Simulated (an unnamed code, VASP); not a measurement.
# One calculation of SiO2, two programs

File INCAR:

```
SYSTEM = SiO2
  ALGO = Normal
  EDIFF = 1E-6
  ENCUT = 520
  GGA = PE
  ISIF = 2
  ISMEAR = -1
  LASPH = .True.
  LCHARG = .False.
  LREAL = .False.
  LWAVE = .False.
  NBANDS = 34
  NELM = 60
  PREC = Accurate
  SIGMA = 0.05
```

The input KPOINTS:

```
k-points
0
Gamma
  6 6 5
  0 0 0
```

The input POSCAR:

```
SiO2
1.0
    5.0610887587      0.0000000000      0.0000000000
   -2.5305443793      4.3830314358      0.0000000000
    0.0000000000      0.0000000000      5.5405014100
Si O
3 6
Direct
    0.5018820000     -0.0041560000     -0.0036060000
    0.5107040000      0.5009340000      0.3218930000
   -0.0021160000      0.5012130000      0.6722400000
    0.4197190000      0.2106470000      0.1552830000
    0.7907850000      0.2242500000      0.8272890000
    0.2055660000      0.4172530000      0.5018800000
    0.5770460000      0.7926890000      0.1677190000
    0.2083720000      0.7792070000      0.8313870000
    0.7984900000      0.5736670000      0.4947860000
```

File input.yaml:

```yaml
crystal:
  lattice:
    - [5.0610887587, 0.0, 0.0]
    - [-2.5305443793, 4.3830314358, 0.0]
    - [0.0, 0.0, 5.54050141]
  atoms:
    - { symbol: Si, position: [0.501882, -0.004156, -0.003606] }
    - { symbol: Si, position: [0.510704, 0.500934, 0.321893] }
    - { symbol: Si, position: [-0.002116, 0.501213, 0.67224] }
    - { symbol: O, position: [0.419719, 0.210647, 0.155283] }
    - { symbol: O, position: [0.790785, 0.22425, 0.827289] }
    - { symbol: O, position: [0.205566, 0.417253, 0.50188] }
    - { symbol: O, position: [0.577046, 0.792689, 0.167719] }
    - { symbol: O, position: [0.208372, 0.779207, 0.831387] }
    - { symbol: O, position: [0.79849, 0.573667, 0.494786] }
hamiltonian:
  xc: pbe
  pseudopotentials: { kind: paw }
kpoints:
  mp_grid: { grid: [6, 6, 5] }
scf:
  occupations: { method: fermi_dirac, width: 0.05 }
output:
  forces: true
  stress: true
  eigenvalues: true
```

Change from the starting cell: atoms moved at random, drawn with an rms of 0.05 Å.

Alike in both runs: task single point; functional PBE; k mesh 6 × 6 × 5; occupations fermi-dirac, width 0.05 eV; no spin polarisation.

|  | VASP | unnamed code |
| --- | --- | --- |
| version | VASP 6.6.1 | unnamed code |
| potentials or method | VASP PAW PBE potentials, release 64 (Si, O) | unnamed-code PAW |
| plane-wave cutoff (eV) | 520 | 420 |
| valence electrons in the cell | 48 | 48 |

The unnamed code gave:

```
gap on the k mesh at the Fermi level (eV)                     : 5.40
least direct gap on the mesh (eV)                             : 5.58
pressure (GPa)                                                : 8.0
traceless stress, the component that is largest in VASP (GPa) : 5.19
rms of the force components (eV/Å)                            : 1.634
```

Problem. Estimate VASP's values.

Solution. gap on the k mesh at the Fermi level (eV): 5.40; least direct gap on the mesh (eV): 5.59; pressure (GPa): 8.1; traceless stress, the component that is largest in VASP (GPa): 5.19; rms of the force components (eV/Å): 1.642.

Atom by atom the forces differ by 0.012 eV/Å (rms over components).

Noted on the unnamed code's run: odd divisions of the mesh miss points on the zone boundary, where band edges often lie, so the gap on the mesh can be too wide.

Run times:

- unnamed code: 16 s of wall time on 4 threads of an Arm Neoverse N1, started by `dft run input.yaml --threads 4 --pin off --max-ram 11264MiB --backend cpu --events-out ev --progress --plain --runs-dir out`.

Each run was timed once on a shared host, so it is rough. A time includes anything else that the run computed. The unnamed code was a development build. These times show the scale of the cost.
